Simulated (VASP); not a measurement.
# Mn (P6_3/mmc) in VASP: a series of runs

Runs on Mn. Level: LDA. Tasks: single point, relaxation of cell and atoms.

All numbers are computed with VASP 6.6.1; they aren't measurements. Logs are shortened: lines on timing, memory, paths and dates and some standing lists are left out, and cuts for length are marked.

## 1. The cell of the first run

It takes space group P6_3/mmc (No. 194, hexagonal). Conventional cell: a = 2.526 Å, b = 2.526 Å, c = 4.074 Å, α = 90.00°, β = 90.00°, γ = 120.00°. Mn (site symmetry -6m2) has 12 Mn at 2.51 to 2.53 Å within 3.3 Å.

## 2. Single point, LDA (volume scaled by 1.12)

File INCAR:

```
SYSTEM = Mn
ALGO = Normal ; EDIFF = 1E-6
ENCUT = 520 ; ISIF = 2
ISMEAR = -1 ; LASPH = .TRUE.
LCHARG = .FALSE. ; LREAL = .FALSE.
LWAVE = .FALSE. ; NBANDS = 20
NELM = 80 ; PREC = Accurate
SIGMA = 0.1
```

File KPOINTS:

```
k-points
0
G
  17 17 9
  0 0 0
```

File POSCAR:

```
Mn
1.0
    2.5262298460      0.0000000000      0.0000000000
   -1.2631149230      2.1877792224      0.0000000000
    0.0000000000      0.0000000000      4.0736593430
Mn
2
Direct
    0.3333333333      0.6666666667      0.2500000000
    0.6666666667      0.3333333333      0.7500000000
```

Potentials or basis: VASP PAW LDA potentials, release 64 (Mn_pv).

The run is started by

```console
$ cat potpaw_LDA.64/Mn_pv/POTCAR > POTCAR
$ mpirun -np 1 vasp_std > vasp.out
```

OUTCAR:

```text
SYSTEM = Mn
   EDIFF = 1E-6
   ENCUT = 520
   ISIF = 2
   ISMEAR = -1
   LASPH = .TRUE.
   LREAL = .FALSE.
   NELM = 80
   PREC = Accurate

 ion  position               nearest neighbor table
   1  0.333  0.667  0.250-   2 2.51   2 2.51   2 2.51   2 2.51   2 2.51   2 2.51
   2  0.667  0.333  0.750-   1 2.51   1 2.51   1 2.51   1 2.51   1 2.51   1 2.51

  LATTYP: Found a hexagonal cell.
 ALAT       =     2.5262298460
 C/A-ratio  =     1.6125450142

  Lattice vectors:

 A1 = (   2.5262298460,   0.0000000000,   0.0000000000)
 A2 = (  -1.2631149230,   2.1877792224,   0.0000000000)
 A3 = (   0.0000000000,   0.0000000000,   4.0736593430)

Analysis of symmetry for initial positions (statically):
=====================================================================
 Subroutine PRICEL returns:
 Original cell was already a primitive cell.

 Routine SETGRP: Setting up the symmetry group for a
 hexagonal supercell.

 Subroutine GETGRP returns: Found 24 space group operations
 (whereof 12 operations were pure point group operations)
 out of a pool of 24 trial point group operations.

The static configuration has the point symmetry D_3d.
 The point group associated with its full space group is D_6h.

Analysis of symmetry for dynamics (positions and initial velocities):
=====================================================================
 Subroutine PRICEL returns:
 Original cell was already a primitive cell.

 Routine SETGRP: Setting up the symmetry group for a
 hexagonal supercell.

 Subroutine GETGRP returns: Found 24 space group operations
 (whereof 12 operations were pure point group operations)
 out of a pool of 24 trial point group operations.

The dynamic configuration has the point symmetry D_3d.
 The point group associated with its full space group is D_6h.

 Subroutine INISYM returns: Found 24 space group operations
 (whereof 12 operations are pure point group operations),
 and found     1 'primitive' translations

----------------------------------------------------------------------------------------

                                     Primitive cell

  volume of cell :      22.5144

  direct lattice vectors                    reciprocal lattice vectors
     2.526229846  0.000000000  0.000000000     0.395846800  0.228542256  0.000000000
    -1.263114923  2.187779222  0.000000000     0.000000000  0.457084513  0.000000000
     0.000000000  0.000000000  4.073659343     0.000000000  0.000000000  0.245479535

  length of vectors
     2.526229846  2.526229846  4.073659343     0.457084513  0.457084513  0.245479535

  position of ions in fractional coordinates (direct lattice)
     0.333333333  0.666666667  0.250000000
     0.666666667  0.333333333  0.750000000

  ion indices of the primitive-cell ions
   primitive index   ion index
                 1           1
                 2           2

----------------------------------------------------------------------------------------

 KPOINTS: k-points

Automatic generation of k-mesh.
 Grid dimensions read from file:
 generate k-points for:   17   17    9

 Generating k-lattice:

  Cartesian coordinates                     Fractional coordinates (reciprocal lattice)
     0.023285106  0.013443662  0.000000000     0.058823529  0.000000000  0.000000000
     0.000000000  0.026887324  0.000000000     0.000000000  0.058823529  0.000000000
     0.000000000  0.000000000  0.027275504     0.000000000  0.000000000  0.111111111

  Length of vectors
     0.026887324  0.026887324  0.027275504

  Shift w.r.t. Gamma in fractional coordinates (k-lattice)
     0.000000000  0.000000000  0.000000000

 Subroutine IBZKPT returns following result:
 ===========================================

 Found    165 irreducible k-points:

 Following reciprocal coordinates:
            Coordinates               Weight
  0.000000  0.000000  0.000000      1.000000
  0.058824 -0.000000  0.000000      6.000000
  0.117647 -0.000000  0.000000      6.000000
  0.176471 -0.000000  0.000000      6.000000
  0.235294 -0.000000  0.000000      6.000000
  0.294118  0.000000  0.000000      6.000000
[... 16 lines left out ...]
  0.411765  0.117647  0.000000     12.000000
  0.176471  0.176471  0.000000      6.000000
 [... further k-points ...]
   k-points           NKPTS =    165   k-points in BZ     NKDIM =    165   number of bands    NBANDS=     20
   number of dos      NEDOS =    301   number of ions     NIONS =      2
   total plane-waves  NPLWV =  12000
   dimension x,y,z NGX =    20 NGY =   20 NGZ =   30
   dimension x,y,z NGXF=    40 NGYF=   40 NGZF=   60
   ions per type =               2
   NGX,Y,Z   is equivalent  to a cutoff of  13.16, 13.16, 12.24 a.u.
   NGXF,Y,Z  is equivalent  to a cutoff of  26.32, 26.32, 24.49 a.u.
 SYSTEM =  Mn
   PREC   = accura    normal or accurate (medium, high low for compatibility)
   ISTART =      0    job   : 0-new  1-cont  2-samecut
   ICHARG =      2    charge: 1-file 2-atom 10-const
   ISPIN  =      1    spin polarized calculation?
   LNONCOLLINEAR =      F non collinear calculations
   LSORBIT =      F    spin-orbit coupling
   LASPH  =      T    aspherical Exc in radial PAW
   ENCUT  =  520.0 eV  38.22 Ry    6.18 a.u.   4.70  4.70  7.57*2*pi/ulx,y,z
   NELM   =     80;   NELMIN=  2; NELMDL= -5     # of ELM steps
   EDIFF  = 0.1E-05   stopping-criterion for ELM
   LREAL  =      F    real-space projection
   EDIFFG = 0.1E-04   stopping-criterion for IOM
   NSW    =      0    number of steps for IOM
   IBRION =     -1    ionic relax: 0-MD 1-quasi-New 2-CG
   NFREE  =      0    steps in history (QN), initial steepest desc. (CG)
   ISIF   =      2    stress and relaxation
   ISYM   =      2    0-nonsym 1-usesym 2-fastsym
   POTIM  = 0.5000    time-step for ionic-motion
   TEBEG  =    0.0;   TEEND  =   0.0 temperature during run
   PSTRESS=    0.0 pullay stress
   NELECT =      26.0000    total number of electrons
   NUPDOWN=      -1.0000    fix difference up-down
   EMIN   =  10.00;   EMAX   =-10.00  energy-range for DOS
   EFERMI =   0.00;   METHOD = LEGACY
   ISMEAR =    -1;   SIGMA  =   0.10  broadening in eV -4-tet -1-fermi 0-gaus
   EFERMI_NEDOS =   21; number of points for ismear=-14 and -15
   IALGO  =     38    algorithm
   IMIX   =      4    mixing-type and parameters
     AMIX     =   0.40;   BMIX     =  1.00
     AMIX_MAG =   1.60;   BMIX_MAG =  1.00
  volume/ion in A,a.u.               =      11.26        75.97
  Fermi-wavevector in a.u.,A,eV,Ry     =   1.717561  3.245720 40.137418  2.950017
  Thomas-Fermi vector in A             =   2.794538
   LORBIT       =      0    0 simple, 1 ext, 2 COOP (PROOUT), +10 PAW based schemes
   GGA     = CA    functional components
   LHFCALC =     F    Hartree Fock is set to
   AEXX    =    0.0000 exact exchange contribution
   IVDW    =     0    specifies the selected vdW correction
   LEPSILON=     F    determine dielectric tensor
   LRPA    =     F    only Hartree local field effects (RPA)
 non-spin polarized calculation
  energy-cutoff  :      520.00
  volume of cell :       22.51
 maximum number of plane-waves:       622
 NGX is ok and might be reduce to    20
   NGX =  9   NGY =  9   NGZ = 15

 number of electron      26.0000016 magnetization

 Free energy of the ion-electron system (eV)
  ---------------------------------------------------
  ext. energy  EPLUGINS =         0.00000000
  ---------------------------------------------------
  free energy    TOTEN  =       -20.10839991 eV

  energy without entropy =      -20.00697290  energy(sigma->0) =      -20.05768640

 E-fermi :   9.5201     XC(G=0): -14.0864

 val. band max:        9.5143965705   @ k =   0.4706   0.0588   0.3333
 cond. band min:       9.5300201107   @ k =   0.1765   0.0588   0.1111
 fundamental gap:      0.0156235402
 Fermi energy:         9.5201471066

 k-point     1 :       0.0000    0.0000    0.0000
  band No.  band energies     occupation
      1     -38.2658      2.00000
      2     -37.6891      2.00000
      3     -37.6891      2.00000
      4     -37.5937      2.00000
      5     -37.5937      2.00000
      6     -37.5735      2.00000
[... 12 lines left out ...]
     19      18.3552      0.00000
     20      29.9934      0.00000

 k-point     2 :       0.0588   -0.0000    0.0000
  band No.  band energies     occupation
      1     -38.2581      2.00000
      2     -37.7057      2.00000
      3     -37.6945      2.00000
      4     -37.6110      2.00000
      5     -37.5962      2.00000
      6     -37.5765      2.00000
[... 12 lines left out ...]
     19      18.3568      0.00000
     20      29.7271      0.00000

 k-point     3 :       0.1176   -0.0000    0.0000
  band No.  band energies     occupation
      1     -38.2357      2.00000
      2     -37.7533      2.00000
      3     -37.7097      2.00000
      4     -37.6602      2.00000
      5     -37.6034      2.00000
      6     -37.5855      2.00000
[... 12 lines left out ...]
     19      18.3660      0.00000
     20      28.4762      0.00000

 k-point     4 :       0.1765   -0.0000    0.0000
  band No.  band energies     occupation
      1     -38.2002      2.00000
      2     -37.8260      2.00000
      3     -37.7334      2.00000
      4     -37.7323      2.00000
      5     -37.6149      2.00000
      6     -37.6006      2.00000
[... 12 lines left out ...]
     19      18.3934      0.00000
     20      26.3500      0.00000

 k-point     5 :       0.2353   -0.0000    0.0000
  band No.  band energies     occupation
      1     -38.1544      2.00000
      2     -37.9141      2.00000
      3     -37.8198      2.00000
      4     -37.7588      2.00000
      5     -37.6294      2.00000
      6     -37.6219      2.00000
[... 12 lines left out ...]
     19      18.4430      0.00000
     20      24.0755      0.00000
[... 353 lines left out ...]
      6     -37.6906      2.00000
[... 12 lines left out ...]
     19      18.5010      0.00000
     20      20.7601      0.00000

 k-point    22 :       0.3529    0.1176    0.0000
  band No.  band energies     occupation
      1     -38.1346      2.00000
      2     -38.0331      2.00000
      3     -37.9821      2.00000
      4     -37.8564      2.00000
      5     -37.7234      2.00000
      6     -37.7110      2.00000
[... 12 lines left out ...]
     19      19.8267      0.00000
     20      20.8494      0.00000

 k-point    23 :       0.4118    0.1176    0.0000
  band No.  band energies     occupation
      1     -38.1652      2.00000
      2     -38.0541      2.00000
      3     -37.9492      2.00000
      4     -37.8712      2.00000
      5     -37.7476      2.00000
      6     -37.7184      2.00000
[... 12 lines left out ...]
     19      20.9190      0.00000
     20      21.4030      0.00000

 k-point    24 :       0.1765    0.1765    0.0000
  band No.  band energies     occupation
      1     -38.0893      2.00000
      2     -37.9639      2.00000
      3     -37.9582      2.00000
      4     -37.7819      2.00000
      5     -37.6902      2.00000
      6     -37.6558      2.00000
[... 12 lines left out ...]
     19      18.7106      0.00000
     20      23.0006      0.00000

 [... further k-points ...]
[... 5 lines left out ...]
  --------------------------------------------------------------------------------------
  -------------------------------------------------------------------------------------
  Total       -4.0423632     -4.0423632     -4.1067076      0.0000000      0.0000000     -0.0000000
  in kB     -287.6635614   -287.6635614   -292.2424500      0.0000000      0.0000000     -0.0000000
  external PRESSURE =    -289.1898576 kB  Pullay stress =       0.0000000 kB

 VOLUME and BASIS-vectors are now :
 -----------------------------------------------------------------------------
  energy-cutoff  :      520.00
  volume of cell :       22.51
      direct lattice vectors                 reciprocal lattice vectors
     2.526229846  0.000000000  0.000000000     0.395846800  0.228542256  0.000000000
    -1.263114923  2.187779222  0.000000000     0.000000000  0.457084513  0.000000000
     0.000000000  0.000000000  4.073659343     0.000000000  0.000000000  0.245479535

 POSITION                                       TOTAL-FORCE (eV/Angst)
 -----------------------------------------------------------------------------------
     -0.00000      1.45852      1.01841         0.000000     -0.000000      0.000000
      1.26311      0.72926      3.05524         0.000000      0.000000      0.000000
 -----------------------------------------------------------------------------------
    total drift:                               -0.000000      0.000000     -0.000000

  FREE ENERGIE OF THE ION-ELECTRON SYSTEM (eV)
  ---------------------------------------------------
  free  energy   TOTEN  =       -20.1083999086 eV

  energy  without entropy=      -20.0069728983  energy(sigma->0) =      -20.05768640
```

Wall time 32 s (1 thread of AMD EPYC 9R45 (Zen 5), shared host); peak memory 0.14 GiB.

Results:

- Free energy: -20.1084 eV
- Pressure: -28.9 GPa
- Band gap on the k mesh: zero (band 13 reaches 10.43 eV, above the bottom of band 14 at 8.59 eV)

Levels at points of the mesh, in eV from the Fermi level:
```
           k point  band 11  band 12  band 13  band 14  band 15  band 16
(0.00, 0.00, 0.00)    -0.89    -0.45    -0.45     0.02     0.02     0.80
```

Caveat: the run has no spin polarisation.

[end of part 1 of 2]
